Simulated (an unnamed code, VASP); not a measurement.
# One calculation of Al2Cu, two programs

File POSCAR:

```
Al2Cu
1.0
   -2.0273575168      2.0273575168      2.8669875134
    2.0273575168     -2.0273575168      2.8669875134
    2.0273575168      2.0273575168     -2.8669875134
Al Cu
2 1
Direct
    0.7500000000      0.2746626456      0.5246626456
    0.2500000000      0.7253373544      0.4753373544
    0.5000000000      0.5000000000      0.0000000000
```

INCAR.step1

```
PREC = Accurate
ENCUT = 520
ISMEAR = 0
SIGMA = 0.15
LREAL = False
LASPH = True
NELM = 80
NBANDS = 16
GGA = PE
ALGO = Normal
EDIFF = 1E-4
LWAVE = True
LCHARG = False
```

Contents of INCAR.step2:

```
PREC = Accurate
ENCUT = 520
EDIFF = 1E-6
ISMEAR = 0
SIGMA = 0.15
LREAL = False
LASPH = True
NELM = 80
ALGO = Normal
ISIF = 2
LWAVE = False
LCHARG = False
METAGGA = R2SCAN
LMIXTAU = True
NBANDS = 16
ISTART = 1
```

File KPOINTS:

```
Automatic mesh
0
Gamma
  16 16 16
```

Input for the unnamed code:

```yaml
crystal:
  lattice:
    - [-2.0273575168, 2.0273575168, 2.8669875134]
    - [2.0273575168, -2.0273575168, 2.8669875134]
    - [2.0273575168, 2.0273575168, -2.8669875134]
  atoms:
    - { symbol: Al, position: [0.75, 0.2746626456, 0.5246626456] }
    - { symbol: Al, position: [0.25, 0.7253373544, 0.4753373544] }
    - { symbol: Cu, position: [0.5, 0.5, 0.0] }
basis:
  ecutwfc: 500
kpoints:
  mp_grid: { grid: [16, 16, 16] }
hamiltonian:
  xc: r2scan
scf:
  occupations: { method: gaussian, width: 0.15 }
output:
  forces: true
  stress: true
  eigenvalues: true
```

Change from the starting cell: mode 7 (291.2 1/cm) frozen in, largest displacement -0.100 Å.

Alike in both runs: task single point; functional r2SCAN; k mesh 16 × 16 × 16; occupations gaussian, width 0.15 eV; no spin polarisation.

|  | VASP | unnamed code |
| --- | --- | --- |
| version | VASP 6.6.1 | unnamed code |
| potentials or method | VASP PAW PBE potentials, release 64 (Al, Cu) | scalar-relativistic, plane waves, PAW |
| plane-wave cutoff (eV) | 520 | 500 |
| valence electrons in the cell | 17 | 25 |

```csv
,VASP,unnamed code,unnamed code less VASP
gap on the k mesh at the Fermi level (eV),none,none,-
pressure (GPa),0.7,0.9,+0.18
"traceless stress, the component that is largest in VASP (GPa)",-3.40,-3.40,0.000
rms of the force components (eV/Å),0.398,0.400,+0.0016
```

VASP's potentials were made for PBE, not for r2SCAN. Atom by atom the forces differ by 0.002 eV/Å (rms over components). A gap of «none» marks a metal or a gap that the smearing closes. VASP's potentials hold 17 valence electrons a cell and the unnamed code's 25, so a difference there can come from the potentials and not from the codes.

Time and hardware:

- unnamed code: 48 s of wall time on 2 threads of an Intel Xeon Platinum 8375C (Ice Lake), started by `dft run input.yaml --threads 2 --pin off --max-ram 5120MiB --backend cpu --events-out ev --progress --plain --runs-dir out`.

Each time is that of a single run on a shared host, so it is rough. A time includes anything else that the run computed. The unnamed code was a development build.
